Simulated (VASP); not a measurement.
HgPd, 2 atoms in the cell. It takes space group P4/mmm (No. 123, tetragonal). The conventional cell has a = 3.091 Å, b = 3.091 Å, c = 3.692 Å, α = 90.00°, β = 90.00°, γ = 90.00°. Within 3.8 Å of Hg (site symmetry 4/mmm) lie 8 Pd at 2.86 Å and 6 Hg at 3.09 to 3.69 Å. Within 3.8 Å of Pd (site symmetry 4/mmm) lie 8 Hg at 2.86 Å and 6 Pd at 3.09 to 3.69 Å.  This cell differs from its parent crystal: equal xx and yy strain of +2 %.

```yaml
Program: VASP 6.6.1
Task: electric field gradients
Functional: PBEsol
Potentials_or_basis: VASP PAW PBE potentials, release 64 (Hg, Pd)
Cutoff: 400 eV
k_mesh: 11 × 11 × 9
Occupations: fermi-dirac, width 0.05 eV
Spin: no spin polarisation
Dipole_correction: no
Further_INCAR_settings: ALGO = Normal; EDIFF = 1e-08; NBANDS = 18
```

Potentials or basis: VASP PAW PBE potentials, release 64 (Hg, Pd).

The run is started by

```sh
$ cat potpaw_PBE.64/Hg/POTCAR potpaw_PBE.64/Pd/POTCAR > POTCAR
$ mpirun -np 1 vasp_std > vasp.out
```

Hardware: 1 thread of Intel Xeon 8481C, on a shared host.

Problem. Estimate the wall time of this run.

Solution. It took 30 s on 1 thread of Intel Xeon 8481C (shared host), peak memory 0.16 GiB. Counts: scf iterations 14, k points 105.
